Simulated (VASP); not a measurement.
# TiC (Fm-3m) in VASP: notebook, part 2 of 2

VASP 6.6.1.

### Step 3. Relaxation of cell and atoms, PBE+D3(BJ)

This run uses another cell than the first one, of 9.94 Å³/atom.

Contents of INCAR:

```
SYSTEM = TiC
  PREC = Accurate
  ENCUT = 600
  EDIFF = 1E-7
  ISMEAR = 0
  SIGMA = 0.1
  LREAL = .False.
  LASPH = .True.
  NELM = 120
  ALGO = Normal
  ISIF = 3
  LWAVE = .False.
  LCHARG = .False.
  GGA = PE
  IVDW = 12
  IBRION = 2
  NSW = 100
  EDIFFG = -0.002
  GGA_COMPAT = .False.
  NELMIN = 4
```

Contents of KPOINTS:

```
Automatic mesh
0
Gamma
  16 16 16
  0 0 0
```

Contents of POSCAR:

```
TiC
1.0
    0.0000000000      2.1500000000      2.1500000000
    2.1500000000      0.0000000000      2.1500000000
    2.1500000000      2.1500000000      0.0000000000
Ti C
1 1
Direct
    0.0000000000      0.0000000000      0.0000000000
    0.5000000000      0.5000000000      0.5000000000
```

Potentials or basis: VASP PAW PBE potentials, release 64 (Ti_sv, C).

The run is started by

```bash
$ cat potpaw_PBE.64/Ti_sv/POTCAR potpaw_PBE.64/C/POTCAR > POTCAR
$ mpirun -np 1 vasp_std > vasp.out
```

OUTCAR:

```text
SYSTEM = TiC
   PREC = Accurate
   ENCUT = 600
   EDIFF = 1E-7
   ISMEAR = 0
   LREAL = .False.
   LASPH = .True.
   NELM = 120
   ISIF = 3
   GGA = PE
   IVDW = 12
   IBRION = 2
   NSW = 100
   EDIFFG = -0.002
   NELMIN = 4
 IVDW          = 12

 ion  position               nearest neighbor table
   1  0.000  0.000  0.000-   2 2.15   2 2.15   2 2.15   2 2.15   2 2.15   2 2.15
   2  0.500  0.500  0.500-   1 2.15   1 2.15   1 2.15   1 2.15   1 2.15   1 2.15

  LATTYP: Found a face centered cubic cell.
 ALAT       =     4.3000000000

  Lattice vectors:

 A1 = (   0.0000000000,   2.1500000000,   2.1500000000)
 A2 = (   2.1500000000,   0.0000000000,   2.1500000000)
 A3 = (   2.1500000000,   2.1500000000,   0.0000000000)

Analysis of symmetry for initial positions (statically):
=====================================================================
 Subroutine PRICEL returns:
 Original cell was already a primitive cell.

 Routine SETGRP: Setting up the symmetry group for a
 face centered cubic supercell.

 Subroutine GETGRP returns: Found 48 space group operations
 (whereof 48 operations were pure point group operations)
 out of a pool of 48 trial point group operations.

The static configuration has the point symmetry O_h .

Analysis of symmetry for dynamics (positions and initial velocities):
=====================================================================
 Subroutine PRICEL returns:
 Original cell was already a primitive cell.

 Routine SETGRP: Setting up the symmetry group for a
 face centered cubic supercell.

 Subroutine GETGRP returns: Found 48 space group operations
 (whereof 48 operations were pure point group operations)
 out of a pool of 48 trial point group operations.

The dynamic configuration has the point symmetry O_h .

 Subroutine INISYM returns: Found 48 space group operations
 (whereof 48 operations are pure point group operations),
 and found     1 'primitive' translations

----------------------------------------------------------------------------------------

                                     Primitive cell

  volume of cell :      19.8767

  direct lattice vectors                    reciprocal lattice vectors
     0.000000000  2.150000000  2.150000000    -0.232558140  0.232558140  0.232558140
     2.150000000  0.000000000  2.150000000     0.232558140 -0.232558140  0.232558140
     2.150000000  2.150000000  0.000000000     0.232558140  0.232558140 -0.232558140

  length of vectors
     3.040559159  3.040559159  3.040559159     0.402802513  0.402802513  0.402802513

  position of ions in fractional coordinates (direct lattice)
     0.000000000  0.000000000  0.000000000
     0.500000000  0.500000000  0.500000000

  ion indices of the primitive-cell ions
   primitive index   ion index
                 1           1
                 2           2

----------------------------------------------------------------------------------------

 KPOINTS: Automatic mesh

Automatic generation of k-mesh.
 Grid dimensions read from file:
 generate k-points for:   16   16   16

 Generating k-lattice:

  Cartesian coordinates                     Fractional coordinates (reciprocal lattice)
    -0.014534884  0.014534884  0.014534884     0.062500000  0.000000000  0.000000000
     0.014534884 -0.014534884  0.014534884     0.000000000  0.062500000  0.000000000
     0.014534884  0.014534884 -0.014534884     0.000000000  0.000000000  0.062500000

  Length of vectors
     0.025175157  0.025175157  0.025175157

  Shift w.r.t. Gamma in fractional coordinates (k-lattice)
     0.000000000  0.000000000  0.000000000

 Subroutine IBZKPT returns following result:
 ===========================================

 Found    145 irreducible k-points:

 Following reciprocal coordinates:
            Coordinates               Weight
  0.000000  0.000000  0.000000      1.000000
  0.062500  0.000000  0.000000      8.000000
  0.125000  0.000000  0.000000      8.000000
  0.187500  0.000000  0.000000      8.000000
  0.250000  0.000000  0.000000      8.000000
  0.312500  0.000000  0.000000      8.000000
[... 16 lines left out ...]
 -0.125000  0.062500  0.000000     24.000000
 -0.062500  0.062500  0.000000     12.000000
 [... further k-points ...]
   k-points           NKPTS =    145   k-points in BZ     NKDIM =    145   number of bands    NBANDS=     12
   number of dos      NEDOS =    301   number of ions     NIONS =      2
   total plane-waves  NPLWV =  13824
   dimension x,y,z NGX =    24 NGY =   24 NGZ =   24
   dimension x,y,z NGXF=    48 NGYF=   48 NGZF=   48
   ions per type =               1   1
   NGX,Y,Z   is equivalent  to a cutoff of  13.12, 13.12, 13.12 a.u.
   NGXF,Y,Z  is equivalent  to a cutoff of  26.24, 26.24, 26.24 a.u.
 SYSTEM =  TiC
   PREC   = accura    normal or accurate (medium, high low for compatibility)
   ISTART =      0    job   : 0-new  1-cont  2-samecut
   ICHARG =      2    charge: 1-file 2-atom 10-const
   ISPIN  =      1    spin polarized calculation?
   LNONCOLLINEAR =      F non collinear calculations
   LSORBIT =      F    spin-orbit coupling
   LASPH  =      T    aspherical Exc in radial PAW
   ENCUT  =  600.0 eV  44.10 Ry    6.64 a.u.   6.07  6.07  6.07*2*pi/ulx,y,z
   NELM   =    120;   NELMIN=  4; NELMDL= -5     # of ELM steps
   EDIFF  = 0.1E-06   stopping-criterion for ELM
   LREAL  =      F    real-space projection
   EDIFFG = -.2E-02   stopping-criterion for IOM
   NSW    =    100    number of steps for IOM
   IBRION =      2    ionic relax: 0-MD 1-quasi-New 2-CG
   NFREE  =      1    steps in history (QN), initial steepest desc. (CG)
   ISIF   =      3    stress and relaxation
   ISYM   =      2    0-nonsym 1-usesym 2-fastsym
   POTIM  = 0.5000    time-step for ionic-motion
   TEBEG  =    0.0;   TEEND  =   0.0 temperature during run
   PSTRESS=    0.0 pullay stress
   NELECT =      16.0000    total number of electrons
   NUPDOWN=      -1.0000    fix difference up-down
   EMIN   =  10.00;   EMAX   =-10.00  energy-range for DOS
   EFERMI =   0.00;   METHOD = LEGACY
   ISMEAR =     0;   SIGMA  =   0.10  broadening in eV -4-tet -1-fermi 0-gaus
   EFERMI_NEDOS =   21; number of points for ismear=-14 and -15
   IALGO  =     38    algorithm
   IMIX   =      4    mixing-type and parameters
     AMIX     =   0.40;   BMIX     =  1.00
     AMIX_MAG =   1.60;   BMIX_MAG =  1.00
  volume/ion in A,a.u.               =       9.94        67.07
  Fermi-wavevector in a.u.,A,eV,Ry     =   1.522882  2.877830 31.554234  2.319171
  Thomas-Fermi vector in A             =   2.631401
   LORBIT       =      0    0 simple, 1 ext, 2 COOP (PROOUT), +10 PAW based schemes
   GGA     = PE    functional components
   LHFCALC =     F    Hartree Fock is set to
   AEXX    =    0.0000 exact exchange contribution
   IVDW    =    12    specifies the selected vdW correction
   LEPSILON=     F    determine dielectric tensor
   LRPA    =     F    only Hartree local field effects (RPA)
 conjugate gradient relaxation of ions
 non-spin polarized calculation
 Gauss-broadening in eV      SIGMA  =   0.10
  energy-cutoff  :      600.00
  volume of cell :       19.88
 maximum number of plane-waves:       684
   NGX = 13   NGY = 13   NGZ = 13

--------------------------------------- Ionic step        1  -------------------------------------------

 number of electron      16.0000003 magnetization

 Free energy of the ion-electron system (eV)
  ---------------------------------------------------
  ext. energy  EPLUGINS =         0.00000000
  ---------------------------------------------------
  free energy    TOTEN  =       -18.70074819 eV

  energy without entropy =      -18.69875978  energy(sigma->0) =      -18.69975399

------------------------ aborting loop because EDIFF is reached ----------------------------------------

 Edisp (eV)   -0.91129

 E8    (eV) :    -0.3915
[... 71 lines left out ...]
--------------------------------------- Ionic step        3  -------------------------------------------

 number of electron      16.0000003 magnetization

 Free energy of the ion-electron system (eV)
  ---------------------------------------------------
  ext. energy  EPLUGINS =         0.00000000
  ---------------------------------------------------
  free energy    TOTEN  =       -18.69571376 eV

  energy without entropy =      -18.69373877  energy(sigma->0) =      -18.69472627

 E-fermi :   9.7357     XC(G=0): -12.8421

 val. band max:        9.7316187608   @ k =   0.1250   0.1250   0.0000
 cond. band min:       9.7399988808   @ k =   0.1250   0.0625   0.0000
 fundamental gap:      0.0083801200
 Fermi energy:         9.7356891296

 k-point     1 :       0.0000    0.0000    0.0000
  band No.  band energies     occupation
      1     -46.7666      2.00000
      2     -22.7758      2.00000
      3     -22.7758      2.00000
      4     -22.7758      2.00000
      5      -2.7850      2.00000
      6      10.4452      0.00000
      7      10.4452      0.00000
      8      10.4452      0.00000
      9      11.4540      0.00000
     10      11.4540      0.00000
     11      11.4540      0.00000
     12      11.5144      0.00000
[... 331 lines left out ...]
 k-point    24 :      -0.0625    0.0625    0.0000
  band No.  band energies     occupation
      1     -46.7584      2.00000
      2     -22.8277      2.00000
      3     -22.7901      2.00000
      4     -22.7770      2.00000
      5      -2.5438      2.00000
      6       9.5145      1.99824
      7       9.7034      1.35197
      8       9.7043      1.34276
      9      10.5602      0.00000
     10      11.1617      0.00000
     11      12.0637      0.00000
     12      12.6562      0.00000

 [... further k-points ...]

------------------------ aborting loop because EDIFF is reached ----------------------------------------

 Edisp (eV)   -0.91689

 E8    (eV) :    -0.3939
[... 25 lines left out ...]
  FREE ENERGIE OF THE ION-ELECTRON SYSTEM (eV)
  ---------------------------------------------------
  free  energy   TOTEN  =       -19.6126019596 eV

  energy  without entropy=      -19.6106269773  energy(sigma->0) =      -19.61161447

 reached required accuracy - stopping structural energy minimisation
```

OSZICAR:

```text
N       E                     dE             d eps       ncg     rms          rms(c)
DAV:   1     0.128480101379E+03    0.12848E+03   -0.92976E+03  3480   0.178E+03
DAV:   2    -0.132717284228E+02   -0.14175E+03   -0.13509E+03  3612   0.406E+02
[... 32 lines left out ...]
DAV:   5    -0.186956593356E+02   -0.20831E-03   -0.31069E-04  4248   0.173E-01    0.203E-02
DAV:   6    -0.186957025019E+02   -0.43166E-04   -0.13292E-04  4804   0.638E-02    0.191E-02
DAV:   7    -0.186957139211E+02   -0.11419E-04   -0.26813E-05  4028   0.544E-02    0.129E-02
DAV:   8    -0.186957136312E+02    0.28994E-06   -0.61465E-06  3708   0.314E-02    0.162E-03
DAV:   9    -0.186957137788E+02   -0.14766E-06   -0.52862E-07  4416   0.558E-03    0.901E-04
DAV:  10    -0.186957137570E+02    0.21818E-07   -0.47635E-08  2088   0.153E-03
   3 F= -.19612602E+02 E0= -.19611614E+02  d E =-.562750E-03
```

CONTCAR:

```text
TiC
   1.00000000000000
     0.0000000000000000    2.1457814454548019    2.1457814454548019
     2.1457814454548019   -0.0000000000000000    2.1457814454548019
     2.1457814454548019    2.1457814454548019    0.0000000000000000
  Ti              C
     1     1
Direct
     0.0000000000000000    0.0000000000000000    0.0000000000000000
     0.5000000000000000    0.5000000000000000    0.5000000000000000

  0.00000000E+00  0.00000000E+00  0.00000000E+00
  0.00000000E+00  0.00000000E+00  0.00000000E+00
```

Run time: 91 s. Hardware: 1 thread of Intel Xeon (Emerald Rapids), shared host; peak memory 0.19 GiB.

What came out:

```
Free energy                           : -19.6126 eV
Relaxed volume                        : 9.88 Å³/atom
Relaxed cell                          : a = 3.035 Å, b = 3.035 Å, c = 3.035 Å, α = 60.00°, β = 60.00°, γ = 60.00°
Space group after relaxing (to 0.1 Å) : Fm-3m (No. 225)
Energy gained by relaxing             : 0.3 meV/atom
Ionic steps                           : 3
Pressure after relaxing               : 0.0 GPa
Band gap on the k mesh                : zero (bands 8 and 9 overlap by 1.11 eV)
Dispersion energy per atom            : -0.458 eV
```

The path:
| step | energy change (eV) | largest force (eV/Å) | pressure (GPa) | volume (Å³) |
| --- | --- | --- | --- | --- |
| 1 | 0.0000 | 0.0000 | -1.54 | 19.88 |
| 2 | 0.0005 | 0.0000 | 2.12 | 19.60 |
| 3 | -0.0006 | 0.0000 | 0.01 | 19.76 |

Final structure:
```
Ti C
1.0
     0.00000    2.14578    2.14578
     2.14578    0.00000    2.14578
     2.14578    2.14578    0.00000
Ti C
1 1
Direct
  0.00000 0.00000 0.00000
  0.50000 0.50000 0.50000
```

### Step 4. Single point, PBE+D3(BJ)

This run uses another cell than the first one, of 9.94 Å³/atom.

Contents of INCAR:

```
SYSTEM = TiC
ALGO = Normal ; EDIFF = 1E-6
ENCUT = 600 ; GGA = PE
GGA_COMPAT = .False. ; ISIF = 2
ISMEAR = 0 ; IVDW = 12
LASPH = .True. ; LCHARG = .False.
LREAL = .False. ; LWAVE = .False.
NBANDS = 15 ; NELM = 120
PREC = Accurate ; SIGMA = 0.1
```

Contents of KPOINTS:

```
k-points
0
Gamma
  8 8 8
  0 0 0
```

POSCAR is that of step 3.

The run is started by

```bash
$ cat potpaw_PBE.64/Ti_sv/POTCAR potpaw_PBE.64/C/POTCAR > POTCAR
$ mpirun -np 1 vasp_std > vasp.out
```

Wall time 9 s (1 thread of Intel Xeon 8481C, shared host); peak memory 0.15 GiB.

Results (log left out):

| Property | Result |
| --- | --- |
| Free energy | -19.6104 eV |
| Pressure | -1.5 GPa |
| Band gap on the k mesh | zero (bands 8 and 9 overlap by 1.11 eV) |
| Dispersion energy per atom | -0.456 eV |

Levels at points of the mesh, in eV from the Fermi level:
| k point | band 4 | band 5 | band 6 | band 7 | band 8 | band 9 | band 10 | band 11 | band 12 | band 13 |
| --- | --- | --- | --- | --- | --- | --- | --- | --- | --- | --- |
| (0.00, 0.00, 0.00) | -32.50 | -12.46 | 0.74 | 0.74 | 0.74 | 1.75 | 1.75 | 1.75 | 1.80 | 1.80 |
| (0.50, 0.00, 0.00) | -32.55 | -8.87 | -5.90 | -2.92 | -2.92 | 3.04 | 3.04 | 4.26 | 8.38 | 8.41 |
| (0.50, 0.50, 0.00) | -32.68 | -10.16 | -3.40 | -1.64 | 0.03 | 0.03 | 2.83 | 3.66 | 3.66 | 6.04 |

### Step 5. Summary

| task | cell | k mesh | gap on the mesh (eV) | pressure (GPa) |
| --- | --- | --- | --- | --- |
| single point | a = 3.034 Å, angles 60.0°, 2 atoms | 16 × 16 × 16 | none | 0.2 |
| relaxation of cell and atoms | relaxed from a = 3.041 Å, angles 60.0°, 2 atoms | 16 × 16 × 16 | none | 0.0 |
| single point | a = 3.041 Å, angles 60.0°, 2 atoms | 8 × 8 × 8 | none | -1.5 |

Alike in all rows: level PBE+D3(BJ); potentials or basis VASP PAW PBE potentials, release 64 (Ti_sv, C); no spin polarisation; cutoff (eV) 600; smearing gaussian 0.1 eV.

Absolute energies hang on the potentials; compare differences alone.

The gap in the log of VASP goes by the Fermi energy; the results here count the filled bands.